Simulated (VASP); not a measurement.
Set up this calculation in VASP 6.6.1, as the native input.

* Task: single point
* Functional: PBE
* Dispersion: D3(BJ)
* Potentials or basis: VASP PAW PBE potentials, release 64 (C, N, H)
* Cutoff: 520 eV
* k mesh: 1 × 1 × 1
* Occupations: fermi-dirac, width 0.05 eV
* Spin: no spin polarisation
* Dipole correction: no
* Further INCAR settings: LREAL = Auto; ALGO = Normal; EDIFF = 1e-06; NBANDS = 72

The structure of H3C2N lies in POSCAR:

```
H3C2N
1.0
    8.0517480000      0.0000000000      0.0000000000
    0.0000000000      8.0517480000      0.0000000000
    0.0000000000      0.0000000000      8.0517480000
C N H
12 6 18
Direct
    0.7444843033      0.5870650696      0.5342318215
    0.7557489380      0.6771821473      0.6878382185
    0.7928713119      0.0121588505      0.5045488259
    0.6502563170     -0.0447604669      0.4034527658
    0.3517869660      0.5869657123      0.3234452941
    0.2244854161      0.6139163819      0.4399293172
    0.1235756509      0.9198623703      0.0979911443
    0.2130220668      1.0759899590      0.1343310794
    0.1404042948      0.4452697725      0.8680599542
    0.1102617717      0.2977241712      0.7709878650
    0.6776292552      0.3014624899      0.9821097233
    0.6132084611      0.2867824477      0.8149534735
    0.7654859541      0.7343001793      0.8184558185
    0.5333003467     -0.0706927241      0.3193468052
    0.1183221333      0.6442079409      0.5314373972
    0.2709597966      1.1996649672      0.1738256090
    0.1081255896      0.1795262346      0.6845842667
    0.5388643559      0.2919862867      0.6897011680
    0.6734562483      0.4657746368      0.5407645644
    0.6974137790      0.6651723328      0.4397181829
    0.8750646443      0.5592201842      0.4932966109
    0.7814328019      0.1441301938      0.4989475577
    0.7884623314     -0.0413450595      0.6268949301
    0.9123733132     -0.0226286267      0.4515541222
    0.4595027067      0.5401311616      0.3991928212
    0.3305741809      0.4776850940      0.2418356859
    0.3821157841      0.6947311317      0.2491881266
    0.0527959891      0.9419569515     -0.0185549771
    0.2016829141      0.8131029436      0.0844164522
    0.0406743977      0.8953956333      0.2042786237
    0.2663148424      0.4625206849      0.9090696828
    0.1089701267      0.5567610909      0.7912194967
    0.0624336479      0.4543609661      0.9771542776
    0.6893782567      0.4393828520      1.0113828699
    0.5942436350      0.2445555922      1.0783621147
    0.8109419222      0.2557829679      0.9936103316
```

One way to write it, as run:

INCAR

```
PREC = Accurate
ENCUT = 520
EDIFF = 1E-6
ISMEAR = -1
SIGMA = 0.05
LREAL = Auto
LASPH = True
NELM = 120
ALGO = Normal
ISIF = 2
LWAVE = False
LCHARG = False
GGA = PE
IVDW = 12
NBANDS = 72
GGA_COMPAT = False
```

KPOINTS

```
Automatic mesh
0
Gamma
  1 1 1
```

Potentials or basis: VASP PAW PBE potentials, release 64 (C, N, H).

The run is started by

```sh
$ cat potpaw_PBE.64/C/POTCAR potpaw_PBE.64/N/POTCAR potpaw_PBE.64/H/POTCAR > POTCAR
$ mpirun -np 1 vasp_gam > vasp.out
```

Results of the run:

* Pressure: 0.3 GPa
* Largest force: 3.135 eV/Å
* Band gap on the k mesh: 6.14 eV
* Dispersion energy per atom: -0.045 eV

Caveat: the k points lie up to 0.78 Å⁻¹ apart; the atoms stand as in a frame of molecular dynamics.

It took 110 s on 1 thread of Intel Xeon 8481C (shared host), peak memory 0.47 GiB.
